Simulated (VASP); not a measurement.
# Er3Se (Pm-3n) in VASP: a series of runs

The runs below take Er3Se through single point, relaxation of cell and atoms, with PBE.

Everything below comes from runs of VASP 6.6.1. Logs are shortened: lines on timing, memory, paths and dates and some standing lists are left out, and cuts for length are marked.

## 1. The cell of the first run

The structure is cubic, space group Pm-3n (No. 223). The conventional cell has a = 5.956 Å, b = 5.956 Å, c = 5.956 Å, α = 90.00°, β = 90.00°, γ = 90.00°. Er (site symmetry -4m2) has 10 Er at 2.98 to 3.65 Å and 4 Se at 3.33 Å within 3.9 Å. Within 4.4 Å of Se (site symmetry m-3) lie 12 Er at 3.33 Å.

The cell was generated, and may not be a known phase.

## 2. Single point, PBE

INCAR reads:

```
SYSTEM = Er3Se
PREC = Accurate
ENCUT = 500
EDIFF = 1E-6
ISMEAR = 0
SIGMA = 0.1
LREAL = .FALSE.
LASPH = .TRUE.
NELM = 200
ALGO = Normal
ISIF = 2
LWAVE = .FALSE.
LCHARG = .FALSE.
GGA = PE
NBANDS = 43
GGA_COMPAT = .FALSE.
LMAXMIX = 6
```

KPOINTS reads:

```
regular mesh
0
G
  6 6 6
  0 0 0
```

POSCAR reads:

```
Er3Se
1.0
    5.9563395885      0.0000000000      0.0000000000
    0.0000000000      5.9563395885      0.0000000000
    0.0000000000      0.0000000000      5.9563395885
Er Se
6 2
Direct
    0.2500000000      0.0000000000      0.5000000000
    0.5000000000      0.7500000000      0.0000000000
    0.7500000000      0.0000000000      0.5000000000
    0.5000000000      0.2500000000      0.0000000000
    0.0000000000      0.5000000000      0.7500000000
    0.0000000000      0.5000000000      0.2500000000
    0.0000000000      0.0000000000      0.0000000000
    0.5000000000      0.5000000000      0.5000000000
```

Potentials or basis: VASP PAW PBE potentials, release 64 (Er_3, Se), 4f in core.

Command:

```bash
$ cat potpaw_PBE.64/Er_3/POTCAR potpaw_PBE.64/Se/POTCAR > POTCAR
$ mpirun -np 1 vasp_std > vasp.out
```

OUTCAR:

```text
SYSTEM = Er3Se
   PREC = Accurate
   ENCUT = 500
   EDIFF = 1E-6
   ISMEAR = 0
   LREAL = .FALSE.
   LASPH = .TRUE.
   NELM = 200
   ISIF = 2
   GGA = PE

 ion  position               nearest neighbor table
   1  0.250  0.000  0.500-   3 2.98   3 2.98   4 3.65   5 3.65   6 3.65   2 3.65   4 3.65   5 3.65
                             6 3.65   2 3.65
   2  0.500  0.750  0.000-   4 2.98   4 2.98   1 3.65   5 3.65   6 3.65   1 3.65   3 3.65   3 3.65
                             5 3.65   6 3.65
   3  0.750  0.000  0.500-   1 2.98   1 2.98   4 3.65   5 3.65   6 3.65   2 3.65   4 3.65   5 3.65
                             6 3.65   2 3.65
   4  0.500  0.250  0.000-   2 2.98   2 2.98   3 3.65   5 3.65   6 3.65   1 3.65   3 3.65   1 3.65
                             5 3.65   6 3.65
   5  0.000  0.500  0.750-   6 2.98   6 2.98   3 3.65   4 3.65   1 3.65   2 3.65   1 3.65   3 3.65
                             2 3.65   4 3.65
   6  0.000  0.500  0.250-   5 2.98   5 2.98   3 3.65   4 3.65   1 3.65   2 3.65   1 3.65   3 3.65
                             2 3.65   4 3.65
   7  0.000  0.000  0.000-
   8  0.500  0.500  0.500-

  LATTYP: Found a simple cubic cell.
 ALAT       =     5.9563395885

  Lattice vectors:

 A1 = (   5.9563395885,   0.0000000000,   0.0000000000)
 A2 = (   0.0000000000,   5.9563395885,   0.0000000000)
 A3 = (   0.0000000000,   0.0000000000,   5.9563395885)

Analysis of symmetry for initial positions (statically):
=====================================================================
 Subroutine PRICEL returns:
 Original cell was already a primitive cell.

 Routine SETGRP: Setting up the symmetry group for a
 simple cubic supercell.

 Subroutine GETGRP returns: Found 48 space group operations
 (whereof 24 operations were pure point group operations)
 out of a pool of 48 trial point group operations.

The static configuration has the point symmetry T_h .
 The point group associated with its full space group is O_h .

Analysis of symmetry for dynamics (positions and initial velocities):
=====================================================================
 Subroutine PRICEL returns:
 Original cell was already a primitive cell.

 Routine SETGRP: Setting up the symmetry group for a
 simple cubic supercell.

 Subroutine GETGRP returns: Found 48 space group operations
 (whereof 24 operations were pure point group operations)
 out of a pool of 48 trial point group operations.

The dynamic configuration has the point symmetry T_h .
 The point group associated with its full space group is O_h .

 Subroutine INISYM returns: Found 48 space group operations
 (whereof 24 operations are pure point group operations),
 and found     1 'primitive' translations

----------------------------------------------------------------------------------------

                                     Primitive cell

  volume of cell :     211.3189

  direct lattice vectors                    reciprocal lattice vectors
     5.956339588  0.000000000  0.000000000     0.167888346  0.000000000  0.000000000
     0.000000000  5.956339588  0.000000000     0.000000000  0.167888346  0.000000000
     0.000000000  0.000000000  5.956339588     0.000000000  0.000000000  0.167888346

  length of vectors
     5.956339588  5.956339588  5.956339588     0.167888346  0.167888346  0.167888346

  position of ions in fractional coordinates (direct lattice)
     0.250000000  0.000000000  0.500000000
     0.500000000  0.750000000  0.000000000
     0.750000000  0.000000000  0.500000000
     0.500000000  0.250000000  0.000000000
     0.000000000  0.500000000  0.750000000
     0.000000000  0.500000000  0.250000000
     0.000000000  0.000000000  0.000000000
     0.500000000  0.500000000  0.500000000

  ion indices of the primitive-cell ions
   primitive index   ion index
                 1           1
                 2           2
                 3           3
                 4           4
                 5           5
                 6           6
                 7           7
                 8           8

----------------------------------------------------------------------------------------

 KPOINTS: regular mesh

Automatic generation of k-mesh.
 Grid dimensions read from file:
 generate k-points for:    6    6    6

 Generating k-lattice:

  Cartesian coordinates                     Fractional coordinates (reciprocal lattice)
     0.027981391  0.000000000  0.000000000     0.166666667  0.000000000  0.000000000
     0.000000000  0.027981391  0.000000000     0.000000000  0.166666667  0.000000000
     0.000000000  0.000000000  0.027981391     0.000000000  0.000000000  0.166666667

  Length of vectors
     0.027981391  0.027981391  0.027981391

  Shift w.r.t. Gamma in fractional coordinates (k-lattice)
     0.000000000  0.000000000  0.000000000

 Subroutine IBZKPT returns following result:
 ===========================================

 Found     20 irreducible k-points:

 Following reciprocal coordinates:
            Coordinates               Weight
  0.000000  0.000000  0.000000      1.000000
  0.166667  0.000000  0.000000      6.000000
  0.333333  0.000000  0.000000      6.000000
  0.500000  0.000000  0.000000      3.000000
  0.166667  0.166667  0.000000     12.000000
  0.333333  0.166667  0.000000     24.000000
[... 12 lines left out ...]
  0.500000  0.500000  0.333333      6.000000
  0.500000  0.500000  0.500000      1.000000
   k-points           NKPTS =     20   k-points in BZ     NKDIM =     20   number of bands    NBANDS=     43
   number of dos      NEDOS =    301   number of ions     NIONS =      8
   total plane-waves  NPLWV = 110592
   dimension x,y,z NGX =    48 NGY =   48 NGZ =   48
   dimension x,y,z NGXF=    96 NGYF=   96 NGZF=   96
   ions per type =               6   2
   NGX,Y,Z   is equivalent  to a cutoff of  13.40, 13.40, 13.40 a.u.
   NGXF,Y,Z  is equivalent  to a cutoff of  26.79, 26.79, 26.79 a.u.
 SYSTEM =  Er3Se
   PREC   = accura    normal or accurate (medium, high low for compatibility)
   ISTART =      0    job   : 0-new  1-cont  2-samecut
   ICHARG =      2    charge: 1-file 2-atom 10-const
   ISPIN  =      1    spin polarized calculation?
   LNONCOLLINEAR =      F non collinear calculations
   LSORBIT =      F    spin-orbit coupling
   LASPH  =      T    aspherical Exc in radial PAW
   ENCUT  =  500.0 eV  36.75 Ry    6.06 a.u.  10.86 10.86 10.86*2*pi/ulx,y,z
   NELM   =    200;   NELMIN=  2; NELMDL= -5     # of ELM steps
   EDIFF  = 0.1E-05   stopping-criterion for ELM
   LREAL  =      F    real-space projection
   EDIFFG = 0.1E-04   stopping-criterion for IOM
   NSW    =      0    number of steps for IOM
   IBRION =     -1    ionic relax: 0-MD 1-quasi-New 2-CG
   NFREE  =      0    steps in history (QN), initial steepest desc. (CG)
   ISIF   =      2    stress and relaxation
   ISYM   =      2    0-nonsym 1-usesym 2-fastsym
   POTIM  = 0.5000    time-step for ionic-motion
   TEBEG  =    0.0;   TEEND  =   0.0 temperature during run
   PSTRESS=    0.0 pullay stress
   NELECT =      66.0000    total number of electrons
   NUPDOWN=      -1.0000    fix difference up-down
   EMIN   =  10.00;   EMAX   =-10.00  energy-range for DOS
   EFERMI =   0.00;   METHOD = LEGACY
   ISMEAR =     0;   SIGMA  =   0.10  broadening in eV -4-tet -1-fermi 0-gaus
   EFERMI_NEDOS =   21; number of points for ismear=-14 and -15
   IALGO  =     38    algorithm
   IMIX   =      4    mixing-type and parameters
     AMIX     =   0.40;   BMIX     =  1.00
     AMIX_MAG =   1.60;   BMIX_MAG =  1.00
  volume/ion in A,a.u.               =      26.41       178.26
  Fermi-wavevector in a.u.,A,eV,Ry     =   1.110734  2.098983 16.785913  1.233730
  Thomas-Fermi vector in A             =   2.247289
   LORBIT       =      0    0 simple, 1 ext, 2 COOP (PROOUT), +10 PAW based schemes
   GGA     = PE    functional components
   LHFCALC =     F    Hartree Fock is set to
   AEXX    =    0.0000 exact exchange contribution
   IVDW    =     0    specifies the selected vdW correction
   LEPSILON=     F    determine dielectric tensor
   LRPA    =     F    only Hartree local field effects (RPA)
 non-spin polarized calculation
 Gauss-broadening in eV      SIGMA  =   0.10
  energy-cutoff  :      500.00
  volume of cell :      211.32
 maximum number of plane-waves:      5400
 NGX is ok and might be reduce to    48
   NGX = 21   NGY = 21   NGZ = 21

 number of electron      65.9999996 magnetization

 Free energy of the ion-electron system (eV)
  ---------------------------------------------------
  ext. energy  EPLUGINS =         0.00000000
  ---------------------------------------------------
  free energy    TOTEN  =       -36.95548446 eV

  energy without entropy =      -36.92305446  energy(sigma->0) =      -36.93926946

 E-fermi :   4.1791     XC(G=0): -10.1969

 val. band max:        4.1624551343   @ k =   0.1667   0.1667   0.1667
 cond. band min:       4.1909431589   @ k =   0.5000   0.3333   0.1667
 fundamental gap:      0.0284880246
 Fermi energy:         4.1790691143

 k-point     1 :       0.0000    0.0000    0.0000
  band No.  band energies     occupation
      1     -21.3992      2.00000
      2     -21.3992      2.00000
      3     -21.2920      2.00000
      4     -20.8925      2.00000
      5     -20.8925      2.00000
      6     -20.8925      2.00000
[... 35 lines left out ...]
     42       7.3565      0.00000
     43       7.4388      0.00000

 k-point     2 :       0.1667    0.0000    0.0000
  band No.  band energies     occupation
      1     -21.3965      2.00000
      2     -21.3657      2.00000
      3     -21.2541      2.00000
      4     -20.8899      2.00000
      5     -20.8899      2.00000
      6     -20.8716      2.00000
[... 35 lines left out ...]
     42       7.2216      0.00000
     43       7.3485      0.00000

 k-point     3 :       0.3333    0.0000    0.0000
  band No.  band energies     occupation
      1     -21.3883      2.00000
      2     -21.3609      2.00000
      3     -21.0553      2.00000
      4     -20.8850      2.00000
      5     -20.8850      2.00000
      6     -20.8174      2.00000
[... 735 lines left out ...]
      6     -20.7934      2.00000
[... 35 lines left out ...]
     42       5.6532      0.00000
     43       5.9867      0.00000

 k-point    20 :       0.5000    0.5000    0.5000
  band No.  band energies     occupation
      1     -20.8440      2.00000
      2     -20.8440      2.00000
      3     -20.8004      2.00000
      4     -20.8004      2.00000
      5     -20.8004      2.00000
      6     -20.8004      2.00000
[... 35 lines left out ...]
     42       5.3112      0.00000
     43       6.1813      0.00000

------------------------ aborting loop because EDIFF is reached ----------------------------------------

  FORCE on cell =-STRESS in cart. coord.  units (eV):
  Direction    XX          YY          ZZ          XY          YZ          ZX
  --------------------------------------------------------------------------------------
  -------------------------------------------------------------------------------------
  Total        0.9291561      0.9291561      0.9291561     -0.0000000      0.0000000      0.0000000
  in kB        7.0446739      7.0446739      7.0446739     -0.0000000      0.0000000      0.0000000
  external PRESSURE =       7.0446739 kB  Pullay stress =       0.0000000 kB

 VOLUME and BASIS-vectors are now :
 -----------------------------------------------------------------------------
  energy-cutoff  :      500.00
  volume of cell :      211.32
      direct lattice vectors                 reciprocal lattice vectors
     5.956339588  0.000000000  0.000000000     0.167888346  0.000000000  0.000000000
     0.000000000  5.956339588  0.000000000     0.000000000  0.167888346  0.000000000
     0.000000000  0.000000000  5.956339588     0.000000000  0.000000000  0.167888346

 POSITION                                       TOTAL-FORCE (eV/Angst)
 -----------------------------------------------------------------------------------
      1.48908      0.00000      2.97817        -0.000000     -0.000000     -0.000000
      2.97817      4.46725      0.00000        -0.000000     -0.000000      0.000000
      4.46725      0.00000      2.97817         0.000000     -0.000000      0.000000
      2.97817      1.48908      0.00000        -0.000000      0.000000      0.000000
      0.00000      2.97817      4.46725         0.000000      0.000000     -0.000000
      0.00000      2.97817      1.48908         0.000000      0.000000     -0.000000
      0.00000      0.00000      0.00000         0.000000      0.000000     -0.000000
      2.97817      2.97817      2.97817         0.000000      0.000000     -0.000000
 -----------------------------------------------------------------------------------
    total drift:                                0.000000     -0.000000      0.000000

  FREE ENERGIE OF THE ION-ELECTRON SYSTEM (eV)
  ---------------------------------------------------
  free  energy   TOTEN  =       -36.9554844620 eV

  energy  without entropy=      -36.9230544646  energy(sigma->0) =      -36.93926946
```

Run time: 4.6 min. Hardware: 1 thread of Intel Xeon Platinum 8375C at 2.90GHz (Ice Lake), shared host; peak memory 0.39 GiB.

What came out:

```yaml
Free_energy: -36.9555 eV
Pressure: 0.7 GPa
Band_gap_on_the_k_mesh: zero (bands 33 and 34 overlap by 1.24 eV)
```

Caveat: spin-orbit coupling is left out, which moves the levels of the heavy elements; the 4f electrons are frozen in the core, so they carry no moment and show no levels; the run has no spin polarisation. With open d or f shells a metallic result of PBE can be an artefact of self-interaction; +U or a hybrid may open a gap.

(Continued in part 2 of 2.)

The gap in the log of VASP goes by the Fermi energy; the results here count the filled bands.